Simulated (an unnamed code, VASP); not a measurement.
One calculation of AgI, two programs

```
I Ag
1.0
     0.00000    3.17043    3.17043
     3.17043    0.00000    3.17043
     3.17043    3.17043    0.00000
I Ag
1 1
Cartesian
  4.7556 4.7556 4.7556
  0.0000 0.0000 0.0000
```

Alike in both runs: task single point; functional LDA; k mesh 7 × 7 × 7; occupations fermi-dirac, width 0.05 eV; no spin polarisation.

|  | VASP | unnamed code |
| --- | --- | --- |
| version | VASP 6.6.1 | unnamed code |
| potentials or method | VASP PAW LDA potentials, release 64 (I, Ag) | unnamed-code PAW |
| plane-wave cutoff (eV) | 500 | 420 |
| valence electrons in the cell | 18 | 36 |

VASP gave:

```
gap on the k mesh at the Fermi level (eV) : 1.09
least direct gap on the mesh (eV)         : 1.09
pressure (GPa)                            : 0.2
```

Q: Estimate the unnamed code's values.

A: gap on the k mesh at the Fermi level (eV): 1.06; least direct gap on the mesh (eV): 1.06; pressure (GPa): 0.1.

LDA's correlation is that of Perdew and Zunger in VASP and of Perdew and Wang (1992) in the unnamed code. VASP's potentials hold 18 valence electrons a cell and the unnamed code's 36, so a difference there can come from the potentials and not from the codes.

Spin-orbit coupling is off throughout. Noted on the unnamed code's run: odd divisions of the mesh miss points on the zone boundary, where band edges often lie, so the gap on the mesh can be too wide.

Time and hardware:

- unnamed code: 5.1 s of wall time on 2 threads of an Intel Xeon at 2.5 GHz (Skylake/Cascade Lake), started by `dft run input.yaml --threads 2 --pin off --max-ram 5632MiB --backend cpu --events-out ev --progress --plain --runs-dir out`.

Each run was timed once on a host shared with other jobs, which can slow it. A run may also have computed things that aren't shown. The unnamed code was a development build. These times show the scale of the cost.
